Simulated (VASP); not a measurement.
A run of VASP 6.6.1:

File INCAR:

```
  PREC = Accurate
  ENCUT = 600
  EDIFF = 1E-6
  ISMEAR = 0
  SIGMA = 0.1
  LREAL = F
  LASPH = T
  NELM = 120
  ALGO = Normal
  ISIF = 2
  LWAVE = F
  LCHARG = T
  GGA = PE
  LELF = T
  LVHAR = T
  NBANDS = 29
  GGA_COMPAT = F
```

File KPOINTS:

```
regular mesh
0
Gamma
  6 6 4
```

POSCAR

```
ReC3
1.0
    4.1533448782      0.0000000000      0.0000000000
   -2.0766724391      3.5969021752      0.0000000000
    0.0000000000      0.0000000000      5.1861445620
Re C
2 6
Direct
    0.3333333333      0.6666666667      0.8434894403
    0.6666666667      0.3333333333      0.3434894403
    0.7885145875      0.5770291749      0.7188099198
    0.2114854125      0.7885145875      0.2188099198
    0.4229708251      0.2114854125      0.7188099198
    0.2114854125      0.4229708251      0.2188099198
    0.7885145875      0.2114854125      0.7188099198
    0.5770291749      0.7885145875      0.2188099198
```

Potentials or basis: VASP PAW PBE potentials, release 64 (Re, C).

The run is started by

```bash
$ cat potpaw_PBE.64/Re/POTCAR potpaw_PBE.64/C/POTCAR > POTCAR
$ mpirun -np 1 vasp_std > vasp.out
```

Hardware: 1 thread of Intel Xeon 8481C, on a shared host.

Task: How long does it take, and how much memory?

Result: It took 73 s on 1 thread of Intel Xeon 8481C (shared host), peak memory 0.24 GiB. Counts: scf iterations 13, k points 21.
